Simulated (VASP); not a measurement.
# Cr2Au3 in VASP: single point with PBE

Aim: the single point of Cr2Au3 with PBE.

Program: VASP 6.6.1. These are calculated values, not measurements. Logs are shortened: lines on timing, memory, paths and dates and some standing lists are left out, and cuts for length are marked.

### 1 The cell of the first run

The cell holds a slab with vacuum, 10 atoms: a = 6.429 Å, b = 5.808 Å, c = 14.270 Å, α = 90.00°, β = 90.00°, γ = 119.55°.

### 2 Single point, PBE

Input file POSCAR:

```
Cr2Au3
1.0
    6.4290060000      0.0000000000      0.0000000000
   -2.8643300000      5.0530060000      0.0000000000
    0.0000000000      0.0000000000     14.2704090000
Cr Au
4 6
Direct
    0.2785450000      0.9852450000      0.3201740000
    0.4982120000      0.1033890000      0.0512410000
    0.1181080000      0.4060160000      0.2147260000
    0.6532140000      0.6649300000      0.1490790000
    0.7700540000      0.5389920000      0.0152640000
    0.8363190000      0.1083240000      0.1105580000
    0.9399610000      0.6688300000      0.2534000000
    0.3882220000      0.2450100000      0.1834380000
    0.3093720000      0.6562170000      0.0824610000
    0.4535760000      0.7334540000      0.2880590000
```

Input file INCAR.step1:

```
SYSTEM = Cr2Au3
PREC     = Accurate       ! precision mode
ENCUT    = 520            ! plane-wave cutoff, eV
EDIFF    = 1E-7           ! SCF threshold, eV
ISMEAR   = -1             ! smearing method
SIGMA    = 0.1            ! smearing width, eV
LREAL    = .FALSE.        ! projectors in reciprocal space
LASPH    = .TRUE.         ! aspherical terms in the spheres
NELM     = 100            ! most SCF steps
ALGO     = Normal         ! electronic algorithm
ISIF     = 2              ! what is computed and relaxed
LWAVE    = .FALSE.        ! write WAVECAR
LCHARG   = .TRUE.         ! write CHGCAR
LMAXMIX  = 4              ! l up to which the mixer works
GGA      = PE             ! functional
NBANDS   = 68             ! bands
```

Input file KPOINTS.step1:

```
Automatic mesh
0
Gamma
  3 4 1
  0 0.5 0
```

Input file INCAR.step2:

```
SYSTEM = Cr2Au3
PREC     = Accurate       ! precision mode
ENCUT    = 520            ! plane-wave cutoff, eV
EDIFF    = 1E-7           ! SCF threshold, eV
ISMEAR   = 0              ! smearing method
SIGMA    = 0.1            ! smearing width, eV
LREAL    = .FALSE.        ! projectors in reciprocal space
LASPH    = .TRUE.         ! aspherical terms in the spheres
NELM     = 100            ! most SCF steps
ALGO     = Normal         ! electronic algorithm
ISIF     = 2              ! what is computed and relaxed
LWAVE    = .FALSE.        ! write WAVECAR
LCHARG   = .FALSE.        ! write CHGCAR
LMAXMIX  = 4              ! l up to which the mixer works
GGA      = PE             ! functional
LORBIT   = 10             ! projections on sites
NEDOS    = 2001           ! points of the DOS
ICHARG   = 11             ! starting density
```

Input file KPOINTS.step2:

```
regular mesh
0
G
  5 6 1
  0 0 0
```

Potentials or basis: VASP PAW PBE potentials, release 64 (Cr_pv, Au).

Run with:

```bash
> cat potpaw_PBE.64/Cr_pv/POTCAR potpaw_PBE.64/Au/POTCAR > POTCAR
> cp INCAR.step1 INCAR
> cp KPOINTS.step1 KPOINTS
> mpirun -np 1 vasp_std > vasp.out
> cp INCAR.step2 INCAR
> cp KPOINTS.step2 KPOINTS
> mpirun -np 1 vasp_std > vasp.out
```

OUTCAR:

```text
SYSTEM = Cr2Au3
   PREC = Accurate
   ENCUT = 520
   EDIFF = 1E-7
   ISMEAR = 0
   LREAL = .FALSE.
   LASPH = .TRUE.
   NELM = 100
   ISIF = 2
   GGA = PE
   LORBIT = 10
   ICHARG = 11

 ion  position               nearest neighbor table
   1  0.279  0.985  0.320-   7 2.25  10 2.29   8 2.35
   2  0.498  0.103  0.051-   9 2.30   8 2.30   5 2.31   6 2.32
   3  0.118  0.406  0.215-  10 2.31   6 2.32   9 2.33   7 2.38   8 2.39   4 3.14
   4  0.653  0.665  0.149-   8 2.23   5 2.30   6 2.31   7 2.36   9 2.38  10 2.50   3 3.14
   5  0.770  0.539  0.015-   4 2.30   2 2.31   6 3.06   8 3.25   9 3.33   6 3.40   9 3.48   7 3.54

   6  0.836  0.108  0.111-   4 2.31   2 2.32   3 2.32   5 3.06   9 3.12   9 3.16   8 3.39   5 3.40
                            10 3.45   8 3.50   7 3.58
   7  0.940  0.669  0.253-   1 2.25   4 2.36   3 2.38  10 3.17   8 3.32   8 3.32  10 3.36   9 3.43
                             5 3.54   6 3.58
   8  0.388  0.245  0.183-   4 2.23   2 2.30   1 2.35   3 2.39   9 3.04  10 3.05   5 3.25   7 3.32
                             7 3.32   6 3.39   6 3.50   9 3.51  10 3.53
   9  0.309  0.656  0.082-   2 2.30   3 2.33   4 2.38   8 3.04  10 3.04   6 3.12   6 3.16   5 3.33
                             7 3.43   5 3.48   8 3.51
  10  0.454  0.733  0.288-   1 2.29   3 2.31   4 2.50   9 3.04   8 3.05   7 3.17   7 3.36   6 3.45
                             8 3.53

  Warning from LATTYP: Monoclinic adjustment (A1->A3, A2->A1, A3->A2)!
  Warning from LATTYP: Got some problem with cell dimensions!
  Tried to take original basis but could not verify dimensions!
  LATTYP: Found a simple monoclinic cell.
 ALAT       =     5.8083780856
 B/A-ratio  =     2.4568664074
 C/A-ratio  =     1.0646401504
 COS(beta)  =    -0.4265951702

  Lattice vectors:

 A1 = (  -2.8643300000,   5.0530060000,   0.0000000000)
 A2 = (   0.0000000000,   0.0000000000, -14.2704090000)
 A3 = (  -3.5646760000,  -5.0530060000,   0.0000000000)

Analysis of symmetry for initial positions (statically):
=====================================================================
 Subroutine PRICEL returns:
 Original cell was already a primitive cell.

 Routine SETGRP: Setting up the symmetry group for a
 simple monoclinic supercell.

 Subroutine GETGRP returns: Found  1 space group operations
 (whereof  1 operations were pure point group operations)
 out of a pool of  4 trial point group operations.

The static configuration has the point symmetry C_1 .

Analysis of symmetry for dynamics (positions and initial velocities):
=====================================================================
 Subroutine PRICEL returns:
 Original cell was already a primitive cell.

 Routine SETGRP: Setting up the symmetry group for a
 simple monoclinic supercell.

 Subroutine GETGRP returns: Found  1 space group operations
 (whereof  1 operations were pure point group operations)
 out of a pool of  4 trial point group operations.

The dynamic configuration has the point symmetry C_1 .

 Subroutine INISYM returns: Found  1 space group operations
 (whereof  1 operations are pure point group operations),
 and found     1 'primitive' translations

----------------------------------------------------------------------------------------

                                     Primitive cell

  volume of cell :     463.5857

  direct lattice vectors                    reciprocal lattice vectors
     6.429006000  0.000000000  0.000000000     0.155545041  0.088171739  0.000000000
    -2.864330000  5.053006000  0.000000000     0.000000000  0.197902001  0.000000000
     0.000000000  0.000000000 14.270409000     0.000000000  0.000000000  0.070075076

  length of vectors
     6.429006000  5.808378086 14.270409000     0.178797414  0.197902001  0.070075076

  position of ions in fractional coordinates (direct lattice)
     0.278545000  0.985245000  0.320174000
     0.498212000  0.103389000  0.051241000
     0.118108000  0.406016000  0.214726000
     0.653214000  0.664930000  0.149079000
     0.770054000  0.538992000  0.015264000
     0.836319000  0.108324000  0.110558000
     0.939961000  0.668830000  0.253400000
     0.388222000  0.245010000  0.183438000
[... 30 lines left out ...]

  Length of vectors
     0.035759483  0.032983667  0.070075076

  Shift w.r.t. Gamma in fractional coordinates (k-lattice)
     0.000000000  0.000000000  0.000000000

 Subroutine IBZKPT returns following result:
 ===========================================

 Found     16 irreducible k-points:

 Following reciprocal coordinates:
            Coordinates               Weight
  0.000000  0.000000  0.000000      1.000000
  0.200000 -0.000000  0.000000      2.000000
  0.400000  0.000000  0.000000      2.000000
  0.000000  0.166667  0.000000      2.000000
  0.200000  0.166667  0.000000      2.000000
  0.400000  0.166667  0.000000      2.000000
[... 8 lines left out ...]
  0.200000  0.500000  0.000000      2.000000
  0.400000  0.500000  0.000000      2.000000
   k-points           NKPTS =     16   k-points in BZ     NKDIM =     16   number of bands    NBANDS=     68
   number of dos      NEDOS =   2001   number of ions     NIONS =     10
   total plane-waves  NPLWV = 248832
   dimension x,y,z NGX =    48 NGY =   48 NGZ =  108
   dimension x,y,z NGXF=    96 NGYF=   96 NGZF=  216
   ions per type =               4   6
   NGX,Y,Z   is equivalent  to a cutoff of  12.41, 13.74, 12.58 a.u.
   NGXF,Y,Z  is equivalent  to a cutoff of  24.82, 27.48, 25.16 a.u.
 SYSTEM =  Cr2Au3
   PREC   = accura    normal or accurate (medium, high low for compatibility)
   ISTART =      0    job   : 0-new  1-cont  2-samecut
   ICHARG =     11    charge: 1-file 2-atom 10-const
   ISPIN  =      1    spin polarized calculation?
   LNONCOLLINEAR =      F non collinear calculations
   LSORBIT =      F    spin-orbit coupling
   LASPH  =      T    aspherical Exc in radial PAW
   ENCUT  =  520.0 eV  38.22 Ry    6.18 a.u.  11.95 10.80 26.53*2*pi/ulx,y,z
   NELM   =    100;   NELMIN=  2; NELMDL=  0     # of ELM steps
   EDIFF  = 0.1E-06   stopping-criterion for ELM
   LREAL  =      F    real-space projection
   EDIFFG = 0.1E-05   stopping-criterion for IOM
   NSW    =      0    number of steps for IOM
   IBRION =     -1    ionic relax: 0-MD 1-quasi-New 2-CG
   NFREE  =      0    steps in history (QN), initial steepest desc. (CG)
   ISIF   =      2    stress and relaxation
   ISYM   =      2    0-nonsym 1-usesym 2-fastsym
   POTIM  = 0.5000    time-step for ionic-motion
   TEBEG  =    0.0;   TEEND  =   0.0 temperature during run
   PSTRESS=    0.0 pullay stress
   NELECT =     114.0000    total number of electrons
   NUPDOWN=      -1.0000    fix difference up-down
   EMIN   =  10.00;   EMAX   =-10.00  energy-range for DOS
   EFERMI =   0.00;   METHOD = LEGACY
   ISMEAR =     0;   SIGMA  =   0.10  broadening in eV -4-tet -1-fermi 0-gaus
   EFERMI_NEDOS =   21; number of points for ismear=-14 and -15
   IALGO  =     38    algorithm
   IMIX   =      4    mixing-type and parameters
     AMIX     =   0.40;   BMIX     =  1.00
     AMIX_MAG =   1.60;   BMIX_MAG =  1.00
  volume/ion in A,a.u.               =      46.36       312.84
  Fermi-wavevector in a.u.,A,eV,Ry     =   1.025651  1.938200 14.312794  1.051961
  Thomas-Fermi vector in A             =   2.159503
   LORBIT       =     10    0 simple, 1 ext, 2 COOP (PROOUT), +10 PAW based schemes
   GGA     = PE    functional components
   LHFCALC =     F    Hartree Fock is set to
   AEXX    =    0.0000 exact exchange contribution
   IVDW    =     0    specifies the selected vdW correction
   LEPSILON=     F    determine dielectric tensor
   LRPA    =     F    only Hartree local field effects (RPA)
 non-spin polarized calculation
 Gauss-broadening in eV      SIGMA  =   0.10
  energy-cutoff  :      520.00
  volume of cell :      463.59
 maximum number of plane-waves:     12511

 number of electron     114.0000011 magnetization

 Free energy of the ion-electron system (eV)
  ---------------------------------------------------
  ext. energy  EPLUGINS =         0.00000000
  ---------------------------------------------------
  free energy    TOTEN  =       -39.33279273 eV

  energy without entropy =      -39.23615240  energy(sigma->0) =      -39.28447257

 E-fermi :   0.5673     XC(G=0):  -5.6379

 val. band max:        0.5597780575   @ k =   0.2000   0.5000   0.0000
 cond. band min:       0.5781170909   @ k =   0.2000   0.1667   0.0000
 fundamental gap:      0.0183390334
 Fermi energy:         0.5672699685

 k-point     1 :       0.0000    0.0000    0.0000
  band No.  band energies     occupation
      1     -42.8208      2.00000
      2     -42.8013      2.00000
      3     -42.7511      2.00000
      4     -42.7087      2.00000
      5     -42.6672      2.00000
      6     -42.6511      2.00000
[... 1125 lines left out ...]
     67       1.5388      0.00000
     68       1.8034      0.00000

------------------------ aborting loop because EDIFF is reached ----------------------------------------

  FORCE on cell =-STRESS in cart. coord.  units (eV):
  Direction    XX          YY          ZZ          XY          YZ          ZX
  --------------------------------------------------------------------------------------
  -------------------------------------------------------------------------------------
  Total       20.2654078     27.7763193     19.5319590      3.0680695      0.2864037      0.1848446
  in kB       70.0383432     95.9964589     67.5035048     10.6034139      0.9898266      0.6388329
  external PRESSURE =      77.8461023 kB  Pullay stress =       0.0000000 kB

 VOLUME and BASIS-vectors are now :
 -----------------------------------------------------------------------------
  energy-cutoff  :      520.00
  volume of cell :      463.59
      direct lattice vectors                 reciprocal lattice vectors
     6.429006000  0.000000000  0.000000000     0.155545041  0.088171739  0.000000000
    -2.864330000  5.053006000  0.000000000     0.000000000  0.197902001  0.000000000
     0.000000000  0.000000000 14.270409000     0.000000000  0.000000000  0.070075076

 POSITION                                       TOTAL-FORCE (eV/Angst)
 -----------------------------------------------------------------------------------
     -1.03130      4.97845      4.56901        -0.231382      1.710431      1.523346
      2.90687      0.52243      0.73123        -0.982846     -0.498863     -1.035346
     -0.40365      2.05160      3.06423        -1.889727     -1.077423      1.319788
      2.29494      3.35990      2.12742         0.871778      2.142646      0.760884
      3.40683      2.72353      0.21782         1.665225      1.541668     -2.450985
      5.06642      0.54736      1.57771         1.035249      0.732078     -1.133898
      4.12727      3.37960      3.61612        -1.588953     -1.028781      0.612632
      1.79409      1.23804      2.61774        -0.066410     -2.972734      1.042568
      0.10933      3.31587      1.17675        -1.613531     -1.261275     -2.543600
      0.81519      3.70615      4.11072         2.800596      0.712254      1.904610
 -----------------------------------------------------------------------------------
    total drift:                                0.020464     -0.027081     -0.048903

  FREE ENERGIE OF THE ION-ELECTRON SYSTEM (eV)
  ---------------------------------------------------
  free  energy   TOTEN  =       -39.3327927328 eV

  energy  without entropy=      -39.2361524013  energy(sigma->0) =      -39.28447257

 total charge

# of ion       s       p       d       tot
------------------------------------------
    1        0.371   6.180   4.295  10.846
    2        0.392   6.263   4.317  10.973
    3        0.389   6.319   4.349  11.057
    4        0.415   6.395   4.392  11.201
    5        0.822   0.207   8.722   9.750
    6        0.842   0.379   8.624   9.846
    7        0.850   0.367   8.611   9.828
    8        0.872   0.528   8.594   9.994
    9        0.824   0.373   8.657   9.854
   10        0.827   0.334   8.664   9.824
--------------------------------------------------
tot          6.603  27.346  69.225 103.174
```

It took 18 min on 1 thread of Intel Xeon Platinum 8488C (Sapphire Rapids), shared host; peak memory 0.72 GiB.

Results:

| Item | Value |
| --- | --- |
| Valence electrons inside the program's atomic spheres | Cr 10.85, 10.97, 11.06, 11.20; Au 9.75, 9.85, 9.83, 9.99, 9.82 (each value once) |

Caveat: there is no dipole correction, which matters where the two faces differ; spin-orbit coupling is left out, which moves the levels of the heavy elements; the run has no spin polarisation. Spin polarisation is off, so any magnetic state and its effect on volume and gap are missing.
